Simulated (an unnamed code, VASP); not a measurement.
Two plane-wave programs on C

```
C
1.0
     2.41662    0.00000    0.00000
    -1.20831    2.09285    0.00000
     0.00000    0.00000    3.47054
C
2
Direct
  0.31924 0.63848 0.00000
  0.68076 0.36152 0.00000
```

Change from the starting cell: mode 6 frozen in at -0.060 Å, equal normal strain along x, y and z -0.0167.

Alike in both runs: task single point; functional PBEsol; dispersion D3(BJ); k mesh 21 × 21 × 12; occupations gaussian, width 0.15 eV; no spin polarisation.

|  | VASP | unnamed code |
| --- | --- | --- |
| version | VASP 6.6.1 | unnamed code |
| potentials or method | VASP PAW PBE potentials, release 64 (C) | scalar-relativistic, plane waves, PAW |
| plane-wave cutoff (eV) | 520 | 520 |
| valence electrons in the cell | 8 | 8 |

```csv
,VASP,unnamed code,unnamed code less VASP
gap on the k mesh at the Fermi level (eV),none,none,-
pressure (GPa),22.4,21.7,-0.64
"traceless stress, the component that is largest in VASP (GPa)",28.80,28.16,-0.635
rms of the force components (eV/Å),3.594,3.591,-0.0029
```

VASP's potentials were made for PBE, not for PBEsol, and the unnamed code warns of the same on its side. Atom by atom the forces differ by 0.003 eV/Å (rms over components). A gap of «none» marks a metal or a gap that the smearing closes.

How long it took:

|  | VASP | unnamed code |
| --- | --- | --- |
| wall time | not given | 19 s |
| run on | 1 core | 1 thread |
| processor | Intel Xeon Platinum 8259CL (Skylake/Cascade Lake) | Arm Neoverse N1 |
| launch command | `mpirun -np 1 vasp_std > vasp.out` | `dft run input.yaml --threads 1 --pin off --max-ram 2048MiB --backend cpu --events-out ev --progress --plain --runs-dir out` |

Each time is that of a single run on a host shared with other jobs, which can slow it. A time includes anything else that the run computed. The unnamed code was a development build.
